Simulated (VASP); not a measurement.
A run of VASP 6.6.1 is set up as follows.

File INCAR:

```
PREC = Accurate
ENCUT = 600
EDIFF = 1E-6
ISMEAR = 0
SIGMA = 0.1
LREAL = False
LASPH = True
NELM = 120
ALGO = Normal
ISIF = 2
LWAVE = False
LCHARG = True
GGA = PE
LELF = True
LVHAR = True
NBANDS = 12
GGA_COMPAT = False
```

KPOINTS

```
Automatic mesh
0
Gamma
  6 6 6
```

POSCAR

```
Be2H3
1.0
    3.1294576333      0.0000000000      0.0000000000
   -1.5647288166      2.7101898105      0.0000000000
    0.0000000000      0.0000000000      3.7785314932
Be H
2 3
Direct
    0.3333333333      0.6666666667      0.1380000000
    0.6666666667      0.3333333333      0.8620000000
    0.0000000000      0.0000000000      0.0000000000
    0.3333333333      0.6666666667      0.6250000000
    0.6666666667      0.3333333333      0.3750000000
```

Potentials or basis: VASP PAW PBE potentials, release 64 (Be, H).

The run is started by

```bash
$ cat potpaw_PBE.64/Be/POTCAR potpaw_PBE.64/H/POTCAR > POTCAR
$ mpirun -np 1 vasp_std > vasp.out
```

(1) Predict the largest force.

(2) Predict the pressure.

(3) Estimate the band gap on the k mesh.

Results:

(1) 1.543 eV/Å.

(2) -2.6 GPa.

(3) zero (an odd number of electrons rules out a gap without spin polarisation).

Caveat: the k points lie up to 0.39 Å⁻¹ apart, too coarse for converged energies and pressures of a metal; an odd number of electrons without spin polarisation forces a metal; a magnetic or distorted state may lie lower.

Time and hardware: the PBE single point behind this (5 atoms in its input) took 13 s of wall time on one MPI rank of Intel Xeon 8481C. The host was shared with other jobs.
